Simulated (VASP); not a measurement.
# As in VASP: single point with LDA

Aim: the single point of As with LDA.

Program: VASP 6.6.1. These are calculated values, not measurements. Logs are shortened: lines on timing, memory, paths and dates and some standing lists are left out, and cuts for length are marked.

## (1) The cell of the first run

The cell holds a sheet with vacuum, 2 atoms: a = 3.513 Å, b = 3.513 Å, c = 26.600 Å, α = 90.00°, β = 90.00°, γ = 120.00°.

## (2) Single point, LDA

INCAR

```
SYSTEM = As
ALGO = Normal
DIPOL = 0.5 0.5 0.289
EDIFF = 1E-6
ENCUT = 400
GGA = CA
GGA_COMPAT = .FALSE.
IDIPOL = 3
ISIF = 2
ISMEAR = 0
LASPH = .TRUE.
LCHARG = .TRUE.
LDIPOL = .TRUE.
LELF = .TRUE.
LREAL = .FALSE.
LVACPOTAV = .TRUE.
LVHAR = .TRUE.
LWAVE = .FALSE.
NBANDS = 12
NELM = 120
NELMDL = -8
PREC = Accurate
SIGMA = 0.03
```

KPOINTS

```
k-points
0
G
  12 12 1
  0 0 0
```

POSCAR

```
As
1.0
    3.5128969156      0.0000000000      0.0000000000
   -1.7564484578      3.0422579698      0.0000000000
    0.0000000000      0.0000000000     26.6000000028
As
2
Direct
    0.3333333333      0.6666666667      0.2634995711
    0.6666666667      0.3333333333      0.3154477973
```

Potentials or basis: VASP PAW LDA potentials, release 64 (As).

The run is started by

```console
$ cat potpaw_LDA.64/As/POTCAR > POTCAR
$ mpirun -np 1 vasp_std > vasp.out
```

OUTCAR:

```text
SYSTEM = As
   EDIFF = 1E-6
   ENCUT = 400
   GGA = CA
   ISIF = 2
   ISMEAR = 0
   LASPH = .TRUE.
   LREAL = .FALSE.
   NELM = 120
   NELMDL = -8
   PREC = Accurate

 ion  position               nearest neighbor table
   1  0.333  0.667  0.263-   2 2.45   2 2.45   2 2.45
   2  0.667  0.333  0.315-   1 2.45   1 2.45   1 2.45

  LATTYP: Found a hexagonal cell.
 ALAT       =     3.5128969156
 C/A-ratio  =     7.5720980837

  Lattice vectors:

 A1 = (   3.5128969156,   0.0000000000,   0.0000000000)
 A2 = (  -1.7564484578,   3.0422579698,   0.0000000000)
 A3 = (   0.0000000000,   0.0000000000,  26.6000000028)

Analysis of symmetry for initial positions (statically):
=====================================================================
 Subroutine PRICEL returns:
 Original cell was already a primitive cell.

 Routine SETGRP: Setting up the symmetry group for a
 hexagonal supercell.

 Subroutine GETGRP returns: Found 12 space group operations
 (whereof  6 operations were pure point group operations)
 out of a pool of 24 trial point group operations.

The static configuration has the point symmetry C_3v.
 The point group associated with its full space group is D_3d.

Analysis of symmetry for dynamics (positions and initial velocities):
=====================================================================
 Subroutine PRICEL returns:
 Original cell was already a primitive cell.

 Routine SETGRP: Setting up the symmetry group for a
 hexagonal supercell.

 Subroutine GETGRP returns: Found 12 space group operations
 (whereof  6 operations were pure point group operations)
 out of a pool of 24 trial point group operations.

The dynamic configuration has the point symmetry C_3v.
 The point group associated with its full space group is D_3d.

 Subroutine INISYM returns: Found 12 space group operations
 (whereof  6 operations are pure point group operations),
 and found     1 'primitive' translations

----------------------------------------------------------------------------------------

                                     Primitive cell

  volume of cell :     284.2779

  direct lattice vectors                    reciprocal lattice vectors
     3.512896916  0.000000000  0.000000000     0.284665341  0.164351612  0.000000000
    -1.756448458  3.042257970  0.000000000     0.000000000  0.328703223  0.000000000
     0.000000000  0.000000000 26.600000003     0.000000000  0.000000000  0.037593985

  length of vectors
     3.512896916  3.512896916 26.600000003     0.328703223  0.328703223  0.037593985

  position of ions in fractional coordinates (direct lattice)
     0.333333333  0.666666667  0.263499571
     0.666666667  0.333333333  0.315447797

  ion indices of the primitive-cell ions
   primitive index   ion index
                 1           1
                 2           2

----------------------------------------------------------------------------------------

 KPOINTS: k-points

Automatic generation of k-mesh.
 Grid dimensions read from file:
 generate k-points for:   12   12    1

 Generating k-lattice:

  Cartesian coordinates                     Fractional coordinates (reciprocal lattice)
     0.023722112  0.013695968  0.000000000     0.083333333 -0.000000000  0.000000000
     0.000000000  0.027391935  0.000000000     0.000000000  0.083333333  0.000000000
     0.000000000  0.000000000  0.037593985     0.000000000  0.000000000  1.000000000

  Length of vectors
     0.027391935  0.027391935  0.037593985

  Shift w.r.t. Gamma in fractional coordinates (k-lattice)
     0.000000000  0.000000000  0.000000000

 Subroutine IBZKPT returns following result:
 ===========================================

 Found     19 irreducible k-points:

 Following reciprocal coordinates:
            Coordinates               Weight
  0.000000  0.000000  0.000000      1.000000
  0.083333  0.000000  0.000000      6.000000
  0.166667 -0.000000  0.000000      6.000000
  0.250000 -0.000000  0.000000      6.000000
  0.333333  0.000000  0.000000      6.000000
  0.416667  0.000000  0.000000      6.000000
[... 11 lines left out ...]
  0.333333  0.250000  0.000000     12.000000
  0.333333  0.333333  0.000000      2.000000
   k-points           NKPTS =     19   k-points in BZ     NKDIM =     19   number of bands    NBANDS=     12
   number of dos      NEDOS =    301   number of ions     NIONS =      2
   total plane-waves  NPLWV = 103680
   dimension x,y,z NGX =    24 NGY =   24 NGZ =  180
   dimension x,y,z NGXF=    48 NGYF=   48 NGZF=  360
   ions per type =               2
   NGX,Y,Z   is equivalent  to a cutoff of  11.36, 11.36, 11.25 a.u.
   NGXF,Y,Z  is equivalent  to a cutoff of  22.72, 22.72, 22.50 a.u.
 SYSTEM =  As
   PREC   = accura    normal or accurate (medium, high low for compatibility)
   ISTART =      0    job   : 0-new  1-cont  2-samecut
   ICHARG =      2    charge: 1-file 2-atom 10-const
   ISPIN  =      1    spin polarized calculation?
   LNONCOLLINEAR =      F non collinear calculations
   LSORBIT =      F    spin-orbit coupling
   LASPH  =      T    aspherical Exc in radial PAW
   ENCUT  =  400.0 eV  29.40 Ry    5.42 a.u.   5.73  5.73 43.38*2*pi/ulx,y,z
   NELM   =    120;   NELMIN=  2; NELMDL= -8     # of ELM steps
   EDIFF  = 0.1E-05   stopping-criterion for ELM
   LREAL  =      F    real-space projection
   EDIFFG = 0.1E-04   stopping-criterion for IOM
   NSW    =      0    number of steps for IOM
   IBRION =     -1    ionic relax: 0-MD 1-quasi-New 2-CG
   NFREE  =      0    steps in history (QN), initial steepest desc. (CG)
   ISIF   =      2    stress and relaxation
   ISYM   =      2    0-nonsym 1-usesym 2-fastsym
   POTIM  = 0.5000    time-step for ionic-motion
   TEBEG  =    0.0;   TEEND  =   0.0 temperature during run
   PSTRESS=    0.0 pullay stress
   NELECT =      10.0000    total number of electrons
   NUPDOWN=      -1.0000    fix difference up-down
   EMIN   =  10.00;   EMAX   =-10.00  energy-range for DOS
   EFERMI =   0.00;   METHOD = LEGACY
   ISMEAR =     0;   SIGMA  =   0.03  broadening in eV -4-tet -1-fermi 0-gaus
   EFERMI_NEDOS =   21; number of points for ismear=-14 and -15
   IALGO  =     38    algorithm
   IMIX   =      4    mixing-type and parameters
     AMIX     =   0.40;   BMIX     =  1.00
     AMIX_MAG =   1.60;   BMIX_MAG =  1.00
  volume/ion in A,a.u.               =     142.14       959.20
  Fermi-wavevector in a.u.,A,eV,Ry     =   0.536406  1.013661  3.914827  0.287732
  Thomas-Fermi vector in A             =   1.561711
   LORBIT       =      0    0 simple, 1 ext, 2 COOP (PROOUT), +10 PAW based schemes
   GGA     = CA    functional components
   LHFCALC =     F    Hartree Fock is set to
   AEXX    =    0.0000 exact exchange contribution
   IVDW    =     0    specifies the selected vdW correction
   LEPSILON=     F    determine dielectric tensor
   LRPA    =     F    only Hartree local field effects (RPA)
 non-spin polarized calculation
 Gauss-broadening in eV      SIGMA  =   0.03
  energy-cutoff  :      400.00
  volume of cell :      284.28
 maximum number of plane-waves:      5188
 NGX is ok and might be reduce to    24

 dipolmoment           0.000000      0.000000     -0.000005 electrons x Angstroem

 number of electron      10.0000003 magnetization

 dipolmoment           0.000000      0.000000      0.000001 electrons x Angstroem

 Free energy of the ion-electron system (eV)
  ---------------------------------------------------
  ext. energy  EPLUGINS =         0.00000000
  ---------------------------------------------------
  free energy    TOTEN  =       -10.46054639 eV

  energy without entropy =      -10.46054639  energy(sigma->0) =      -10.46054639

 E-fermi :  -3.7949     XC(G=0):  -2.0591

 val. band max:       -3.9720684143   @ k =   0.0000   0.0000   0.0000
 cond. band min:      -2.5406798368   @ k =   0.3333   0.0000   0.0000
 fundamental gap:      1.4313885775
 Fermi energy:        -3.7948959835

 k-point     1 :       0.0000    0.0000    0.0000
  band No.  band energies     occupation
      1     -18.0607      2.00000
      2     -11.3747      2.00000
      3      -4.8030      2.00000
      4      -3.9721      2.00000
      5      -3.9721      2.00000
      6      -1.8575      0.00000
      7      -0.3822      0.00000
      8      -0.3822      0.00000
      9       0.9058      0.00000
     10       1.2583      0.00000
     11       1.6751      0.00000
     12       1.9472      0.00000

 k-point     2 :       0.0833    0.0000    0.0000
  band No.  band energies     occupation
      1     -17.9614      2.00000
      2     -11.3454      2.00000
      3      -4.9475      2.00000
      4      -4.7450      2.00000
      5      -4.2029      2.00000
      6      -1.2534      0.00000
      7      -0.4723      0.00000
      8      -0.1474      0.00000
      9       1.0577      0.00000
     10       1.3710      0.00000
     11       1.7865      0.00000
     12       2.0632      0.00000

 k-point     3 :       0.1667   -0.0000    0.0000
  band No.  band energies     occupation
      1     -17.6661      2.00000
      2     -11.3070      2.00000
      3      -6.4117      2.00000
      4      -4.7080      2.00000
      5      -4.6056      2.00000
      6      -1.7289      0.00000
      7       0.2787      0.00000
      8       0.3018      0.00000
      9       1.4128      0.00000
     10       1.7296      0.00000
     11       2.1188      0.00000
     12       2.3996      0.00000

 k-point     4 :       0.2500   -0.0000    0.0000
  band No.  band energies     occupation
      1     -17.1845      2.00000
      2     -11.4457      2.00000
      3      -7.5467      2.00000
      4      -5.2364      2.00000
      5      -4.5405      2.00000
      6      -2.3694      0.00000
      7       0.3842      0.00000
      8       0.6054      0.00000
      9       1.7318      0.00000
     10       2.2667      0.00000
     11       2.6690      0.00000
     12       2.9282      0.00000

 k-point     5 :       0.3333    0.0000    0.0000
  band No.  band energies     occupation
      1     -16.5425      2.00000
      2     -12.0167      2.00000
      3      -7.9866      2.00000
      4      -5.6627      2.00000
      5      -4.8496      2.00000
      6      -2.5407      0.00000
      7      -0.2289      0.00000
      8       0.6857      0.00000
      9       2.4398      0.00000
     10       2.6307      0.00000
     11       3.3534      0.00000
     12       3.7019      0.00000
[... 153 lines left out ...]
      1     -15.0963      2.00000
      2     -13.4860      2.00000
      3      -8.0826      2.00000
      4      -6.6846      2.00000
      5      -5.7437      2.00000
      6      -1.4896      0.00000
      7      -0.2839      0.00000
      8       0.1558      0.00000
      9       2.6916      0.00000
     10       4.8776      0.00000
     11       5.0223      0.00000
     12       5.1930      0.00000

 k-point    17 :       0.2500    0.2500    0.0000
  band No.  band energies     occupation
      1     -15.5848      2.00000
      2     -12.8545      2.00000
      3      -8.0880      2.00000
      4      -7.2239      2.00000
      5      -5.1509      2.00000
      6      -1.5320      0.00000
      7      -0.5927      0.00000
      8       1.0904      0.00000
      9       3.5703      0.00000
     10       3.6782      0.00000
     11       4.3206      0.00000
     12       4.5271      0.00000

 k-point    18 :       0.3333    0.2500    0.0000
  band No.  band energies     occupation
      1     -14.8856      2.00000
      2     -13.5639      2.00000
      3      -8.5345      2.00000
      4      -6.6803      2.00000
      5      -5.6863      2.00000
      6      -1.9647      0.00000
      7       0.0573      0.00000
      8       0.7745      0.00000
      9       3.7737      0.00000
     10       4.3431      0.00000
     11       4.7596      0.00000
     12       5.3240      0.00000

 k-point    19 :       0.3333    0.3333    0.0000
  band No.  band energies     occupation
      1     -14.2036      2.00000
      2     -14.2036      2.00000
      3      -8.7978      2.00000
      4      -6.1533      2.00000
      5      -6.1533      2.00000
      6      -2.2458      0.00000
      7       0.5995      0.00000
      8       0.5995      0.00000
      9       4.0022      0.00000
     10       5.1117      0.00000
     11       5.1117      0.00000
     12       5.8836      0.00000

------------------------ aborting loop because EDIFF is reached ----------------------------------------

  FORCE on cell =-STRESS in cart. coord.  units (eV):
  Direction    XX          YY          ZZ          XY          YZ          ZX
  --------------------------------------------------------------------------------------
  -------------------------------------------------------------------------------------
  Total        0.1231576      0.1231576      0.1736848      0.0000000     -0.0000000      0.0000000
  in kB        0.6941105      0.6941105      0.9788797      0.0000000     -0.0000000      0.0000000
  external PRESSURE =       0.7890336 kB  Pullay stress =       0.0000000 kB

 VOLUME and BASIS-vectors are now :
 -----------------------------------------------------------------------------
  energy-cutoff  :      400.00
  volume of cell :      284.28
      direct lattice vectors                 reciprocal lattice vectors
     3.512896916  0.000000000  0.000000000     0.284665341  0.164351612  0.000000000
    -1.756448458  3.042257970  0.000000000     0.000000000  0.328703223  0.000000000
     0.000000000  0.000000000 26.600000003     0.000000000  0.000000000  0.037593985

 POSITION                                       TOTAL-FORCE (eV/Angst)
 -----------------------------------------------------------------------------------
     -0.00000      2.02817      7.00909        -0.000000      0.000000     -0.130994
      1.75645      1.01409      8.39091         0.000000     -0.000000      0.130994
 -----------------------------------------------------------------------------------
    total drift:                               -0.000000     -0.000000      0.000015

  FREE ENERGIE OF THE ION-ELECTRON SYSTEM (eV)
  ---------------------------------------------------
  free  energy   TOTEN  =       -10.4605463890 eV

  energy  without entropy=      -10.4605463890  energy(sigma->0) =      -10.46054639

 vacuum level on the upper side and lower side of the slab         1.526         1.526
```

Run time: 52 s. Hardware: 1 thread of Intel Xeon 8481C, shared host; peak memory 0.24 GiB.

What came out:

```yaml
Free_energy: -10.4605 eV
Largest_force: 0.131 eV/Å
Band_gap_on_the_k_mesh: 1.43 eV (least direct gap 2.11 eV)
```

Forces in eV/Å, atoms in the order of the input:
```
As   0.000  0.000 -0.131
As   0.000  0.000  0.131
```
